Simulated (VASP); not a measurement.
# Co (P6_3/mmc) in VASP: single point with PBE

Aim: the single point of Co with PBE.

Program: VASP 6.6.1. These are calculated values, not measurements. Logs are shortened: lines on timing, memory, paths and dates and some standing lists are left out, and cuts for length are marked.

## 1. The cell of the first run

It takes space group P6_3/mmc (No. 194, hexagonal). Conventional cell: a = 2.504 Å, b = 2.504 Å, c = 4.063 Å, α = 90.00°, β = 90.00°, γ = 120.00°. Co (site symmetry -6m2) has 12 Co at 2.49 to 2.50 Å within 3.3 Å.

## 2. Single point, PBE, non-collinear spin, typed start

File INCAR:

```
SYSTEM = Co
PREC     = Accurate       ! precision mode
ENCUT    = 600            ! plane-wave cutoff, eV
EDIFF    = 1E-6           ! SCF threshold, eV
ISMEAR   = 0              ! smearing method
SIGMA    = 0.1            ! smearing width, eV
LREAL    = .False.        ! projectors in reciprocal space
LASPH    = .True.         ! aspherical terms in the spheres
NELM     = 200            ! most SCF steps
ALGO     = Normal         ! electronic algorithm
ISIF     = 2              ! what is computed and relaxed
LWAVE    = .False.        ! write WAVECAR
LCHARG   = .False.        ! write CHGCAR
LNONCOLLINEAR= .True.         ! non-collinear magnetism
MAGMOM   = 0 0 1.8 0 0 1.8 ! initial moments
LORBIT   = 11             ! projections on sites
LMAXMIX  = 4              ! l up to which the mixer works
GGA      = PE             ! functional
NBANDS   = 30             ! bands
GGA_COMPAT= .False.
```

File KPOINTS:

```
regular mesh
0
Gamma
  4 4 2
  0 0 0
```

File POSCAR:

```
Co
1.0
    2.5035597754      0.0000000000      0.0000000000
   -1.2517798877      2.1681463651      0.0000000000
    0.0000000000      0.0000000000      4.0634163248
Co
2
Direct
    0.3333333330      0.6666666670      0.2500000000
    0.6666666670      0.3333333330      0.7500000000
```

Potentials or basis: VASP PAW PBE potentials, release 64 (Co).

Started as:

```console
> cat potpaw_PBE.64/Co/POTCAR > POTCAR
> mpirun -np 1 vasp_ncl > vasp.out
```

OUTCAR:

```text
SYSTEM = Co
   PREC = Accurate
   ENCUT = 600
   EDIFF = 1E-6
   ISMEAR = 0
   LREAL = .False.
   LASPH = .True.
   NELM = 200
   ISIF = 2
   LNONCOLLINEAR = .True.
   LORBIT = 11
   GGA = PE

 ion  position               nearest neighbor table
   1  0.333  0.667  0.250-   2 2.49   2 2.49   2 2.49   2 2.49   2 2.49   2 2.49
   2  0.667  0.333  0.750-   1 2.49   1 2.49   1 2.49   1 2.49   1 2.49   1 2.49

  LATTYP: Found a hexagonal cell.
 ALAT       =     2.5035597754
 C/A-ratio  =     1.6230554448

  Lattice vectors:

 A1 = (   2.5035597754,   0.0000000000,   0.0000000000)
 A2 = (  -1.2517798877,   2.1681463651,   0.0000000000)
 A3 = (   0.0000000000,   0.0000000000,   4.0634163248)

Analysis of symmetry for initial positions (statically):
=====================================================================
 Subroutine PRICEL returns:
 Original cell was already a primitive cell.

 Routine SETGRP: Setting up the symmetry group for a
 hexagonal supercell.

 Subroutine GETGRP returns: Found 24 space group operations
 (whereof 12 operations were pure point group operations)
 out of a pool of 24 trial point group operations.

The static configuration has the point symmetry D_3d.
 The point group associated with its full space group is D_6h.

Analysis of symmetry for dynamics (positions and initial velocities):
=====================================================================
 Subroutine PRICEL returns:
 Original cell was already a primitive cell.

 Routine SETGRP: Setting up the symmetry group for a
 hexagonal supercell.

 Subroutine GETGRP returns: Found 24 space group operations
 (whereof 12 operations were pure point group operations)
 out of a pool of 24 trial point group operations.

The dynamic configuration has the point symmetry D_3d.
 The point group associated with its full space group is D_6h.

Analysis of structural, dynamic, and magnetic symmetry:
=====================================================================
 Subroutine PRICEL returns:
 Original cell was already a primitive cell.

 Routine SETGRP: Setting up the symmetry group for a
 hexagonal supercell.

 Subroutine GETGRP returns: Found 12 space group operations
 (whereof  6 operations were pure point group operations)
 out of a pool of 24 trial point group operations.

The overall configuration has the point symmetry S_6 .
 The point group associated with its full space group is C_6h.

 Subroutine INISYM returns: Found 12 space group operations
 (whereof  6 operations are pure point group operations),
 and found     1 'primitive' translations

----------------------------------------------------------------------------------------

                                     Primitive cell

  volume of cell :      22.0566

  direct lattice vectors                    reciprocal lattice vectors
     2.503559775  0.000000000  0.000000000     0.399431246  0.230611737  0.000000000
    -1.251779888  2.168146365  0.000000000     0.000000000  0.461223475  0.000000000
     0.000000000  0.000000000  4.063416325     0.000000000  0.000000000  0.246098337

  length of vectors
     2.503559775  2.503559775  4.063416325     0.461223475  0.461223475  0.246098337

  position of ions in fractional coordinates (direct lattice)
     0.333333333  0.666666667  0.250000000
     0.666666667  0.333333333  0.750000000

  ion indices of the primitive-cell ions
   primitive index   ion index
                 1           1
                 2           2

----------------------------------------------------------------------------------------

 KPOINTS: regular mesh

Automatic generation of k-mesh.
 Grid dimensions read from file:
 generate k-points for:    4    4    2

 Generating k-lattice:

  Cartesian coordinates                     Fractional coordinates (reciprocal lattice)
     0.099857811  0.057652934  0.000000000     0.250000000  0.000000000  0.000000000
     0.000000000  0.115305869  0.000000000     0.000000000  0.250000000  0.000000000
     0.000000000  0.000000000  0.123049168     0.000000000  0.000000000  0.500000000

  Length of vectors
     0.115305869  0.115305869  0.123049168

  Shift w.r.t. Gamma in fractional coordinates (k-lattice)
     0.000000000  0.000000000  0.000000000

 Subroutine IBZKPT returns following result:
 ===========================================

 Found      8 irreducible k-points:

 Following reciprocal coordinates:
            Coordinates               Weight
  0.000000  0.000000  0.000000      1.000000
  0.250000  0.000000  0.000000      6.000000
  0.500000  0.000000  0.000000      3.000000
  0.250000  0.250000  0.000000      6.000000
  0.000000  0.000000  0.500000      1.000000
  0.250000  0.000000  0.500000      6.000000
  0.500000  0.000000  0.500000      3.000000
  0.250000  0.250000  0.500000      6.000000
   k-points           NKPTS =      8   k-points in BZ     NKDIM =      8   number of bands    NBANDS=     30
   number of dos      NEDOS =    301   number of ions     NIONS =      2
   total plane-waves  NPLWV =  12800
   dimension x,y,z NGX =    20 NGY =   20 NGZ =   32
   dimension x,y,z NGXF=    40 NGYF=   40 NGZF=   64
   ions per type =               2
   NGX,Y,Z   is equivalent  to a cutoff of  13.28, 13.28, 13.09 a.u.
   NGXF,Y,Z  is equivalent  to a cutoff of  26.56, 26.56, 26.18 a.u.
 SYSTEM =  Co
   PREC   = accura    normal or accurate (medium, high low for compatibility)
   ISTART =      0    job   : 0-new  1-cont  2-samecut
   ICHARG =      2    charge: 1-file 2-atom 10-const
   ISPIN  =      1    spin polarized calculation?
   LNONCOLLINEAR =      T non collinear calculations
   LSORBIT =      F    spin-orbit coupling
   LASPH  =      T    aspherical Exc in radial PAW
   ENCUT  =  600.0 eV  44.10 Ry    6.64 a.u.   5.00  5.00  8.12*2*pi/ulx,y,z
   NELM   =    200;   NELMIN=  2; NELMDL= -5     # of ELM steps
   EDIFF  = 0.1E-05   stopping-criterion for ELM
   LREAL  =      F    real-space projection
   EDIFFG = 0.1E-04   stopping-criterion for IOM
   NSW    =      0    number of steps for IOM
   IBRION =     -1    ionic relax: 0-MD 1-quasi-New 2-CG
   NFREE  =      0    steps in history (QN), initial steepest desc. (CG)
   ISIF   =      2    stress and relaxation
   ISYM   =      2    0-nonsym 1-usesym 2-fastsym
   POTIM  = 0.5000    time-step for ionic-motion
   TEBEG  =    0.0;   TEEND  =   0.0 temperature during run
   PSTRESS=    0.0 pullay stress
   NELECT =      18.0000    total number of electrons
   NUPDOWN=      -1.0000    fix difference up-down
   EMIN   =  10.00;   EMAX   =-10.00  energy-range for DOS
   EFERMI =   0.00;   METHOD = LEGACY
   ISMEAR =     0;   SIGMA  =   0.10  broadening in eV -4-tet -1-fermi 0-gaus
   EFERMI_NEDOS =   21; number of points for ismear=-14 and -15
   IALGO  =     38    algorithm
   IMIX   =      4    mixing-type and parameters
     AMIX     =   0.40;   BMIX     =  1.00
     AMIX_MAG =   1.60;   BMIX_MAG =  1.00
  volume/ion in A,a.u.               =      11.03        74.42
  Fermi-wavevector in a.u.,A,eV,Ry     =   1.529865  2.891025 31.844247  2.340486
  Thomas-Fermi vector in A             =   2.637427
   LORBIT       =     11    0 simple, 1 ext, 2 COOP (PROOUT), +10 PAW based schemes
   GGA     = PE    functional components
   LHFCALC =     F    Hartree Fock is set to
   AEXX    =    0.0000 exact exchange contribution
   IVDW    =     0    specifies the selected vdW correction
   LEPSILON=     F    determine dielectric tensor
   LRPA    =     F    only Hartree local field effects (RPA)
 Gauss-broadening in eV      SIGMA  =   0.10
  energy-cutoff  :      600.00
  volume of cell :       22.06
 maximum number of plane-waves:      1498
 NGX is ok and might be reduce to    20

 number of electron      17.9999997 magnetization       0.0000000      0.0000000      3.3736876

 number of electron      17.9999997 magnetization       0.0000000     -0.0000000      3.3737641

 number of electron      17.9999997 magnetization      -0.0000000     -0.0000000      3.3737641

 Free energy of the ion-electron system (eV)
  ---------------------------------------------------
  ext. energy  EPLUGINS =         0.00000000
  ---------------------------------------------------
  free energy    TOTEN  =       -14.04011944 eV

  energy without entropy =      -14.03023508  energy(sigma->0) =      -14.03517726

 E-fermi :  10.0491     XC(G=0): -13.2999

 val. band max:        9.9635147034   @ k =   0.0000   0.0000   0.0000
 cond. band min:      10.0631375400   @ k =   0.5000   0.0000   0.5000
 fundamental gap:      0.0996228366
 Fermi energy:        10.0490878714

 k-point     1 :       0.0000    0.0000    0.0000
  band No.  band energies     occupation
      1       1.1918      1.00000
      2       1.2343      1.00000
      3       4.9576      1.00000
      4       5.9945      1.00000
      5       7.4166      1.00000
      6       7.4858      1.00000
[... 22 lines left out ...]
     29      34.3431      0.00000
     30      34.3431      0.00000
[... 200 lines left out ...]
  band No.  band energies     occupation
      1       5.7559      1.00000
      2       5.7559      1.00000
      3       6.7469      1.00000
      4       6.7469      1.00000
      5       6.7757      1.00000
      6       6.7757      1.00000
[... 22 lines left out ...]
     29      21.3823      0.00000
     30      21.3823      0.00000

------------------------ aborting loop because EDIFF is reached ----------------------------------------

  FORCE on cell =-STRESS in cart. coord.  units (eV):
  Direction    XX          YY          ZZ          XY          YZ          ZX
  --------------------------------------------------------------------------------------
  -------------------------------------------------------------------------------------
  Total       -0.4992030     -0.4992030      0.0071973      0.0000000      0.0000000      0.0000000
  in kB      -36.2618472    -36.2618472      0.5228079      0.0000036      0.0000000      0.0000000
  external PRESSURE =     -24.0002955 kB  Pullay stress =       0.0000000 kB

 VOLUME and BASIS-vectors are now :
 -----------------------------------------------------------------------------
  energy-cutoff  :      600.00
  volume of cell :       22.06
      direct lattice vectors                 reciprocal lattice vectors
     2.503559775  0.000000000  0.000000000     0.399431246  0.230611737  0.000000000
    -1.251779888  2.168146365  0.000000000     0.000000000  0.461223475  0.000000000
     0.000000000  0.000000000  4.063416325     0.000000000  0.000000000  0.246098337

 POSITION                                       TOTAL-FORCE (eV/Angst)
 -----------------------------------------------------------------------------------
     -0.00000      1.44543      1.01585        -0.000000      0.000000     -0.000000
      1.25178      0.72272      3.04756         0.000000      0.000000      0.000000
 -----------------------------------------------------------------------------------
    total drift:                               -0.000000      0.000000     -0.000000

  FREE ENERGIE OF THE ION-ELECTRON SYSTEM (eV)
  ---------------------------------------------------
  free  energy   TOTEN  =       -14.0401194388 eV

  energy  without entropy=      -14.0302350799  energy(sigma->0) =      -14.03517726

 total charge

# of ion       s       p       d       tot
------------------------------------------
    1        0.486   0.492   7.269   8.246
    2        0.486   0.492   7.269   8.246
--------------------------------------------------
tot          0.971   0.985  14.537  16.493

 magnetization (x)

# of ion       s       p       d       tot
------------------------------------------
    1        0.000  -0.000  -0.000   0.000
    2        0.000   0.000  -0.000   0.000
--------------------------------------------------
tot          0.000   0.000  -0.000   0.000

 magnetization (y)

# of ion       s       p       d       tot
------------------------------------------
    1        0.000  -0.000  -0.000   0.000
    2       -0.000  -0.000  -0.000  -0.000
--------------------------------------------------
tot          0.000  -0.000  -0.000  -0.000

 magnetization (z)

# of ion       s       p       d       tot
------------------------------------------
    1       -0.011  -0.036   1.747   1.700
    2       -0.011  -0.036   1.747   1.700
--------------------------------------------------
tot         -0.022  -0.072   3.495   3.400
```

Run time: 71 s. Hardware: 1 thread of Intel Xeon (Emerald Rapids), shared host; peak memory 0.19 GiB.

What came out:

```yaml
Free_energy: -14.0401 eV
Pressure: -2.4 GPa
Band_gap_on_the_k_mesh: zero (bands 18 and 19 overlap by 2.16 eV)
Net_moment: 3.37 μB per cell
Valence_electrons_inside_the_program's_atomic_spheres: Co 8.25
```

Stress tensor (GPa, compression positive):
```
-3.63  0.00  0.00
 0.00 -3.63  0.00
 0.00  0.00  0.05
```

Levels at points of the mesh, in eV from the Fermi level:
```tsv
k point	band 16	band 17	band 18	band 19	band 20	band 21
(0.00, 0.00, 0.00)	-0.79	-0.53	-0.53	-0.15	-0.14	-0.09
(0.50, 0.00, 0.00)	-0.57	-0.49	1.21	1.24	1.34	1.37
(0.00, 0.00, 0.50)	-1.10	-0.94	-0.94	-0.94	-0.94	0.76
(0.50, 0.00, 0.50)	0.01	0.34	0.34	1.31	1.31	1.55
```

Moments on the atoms (μB; x, y, z):
```
Co  0.00 0.00 1.70
Co  0.00 0.00 1.70
```

Caveat: the k points lie up to 0.77 Å⁻¹ apart, too coarse for converged energies and pressures of a metal.

The gap in the log of VASP goes by the Fermi energy; the results here count the filled bands.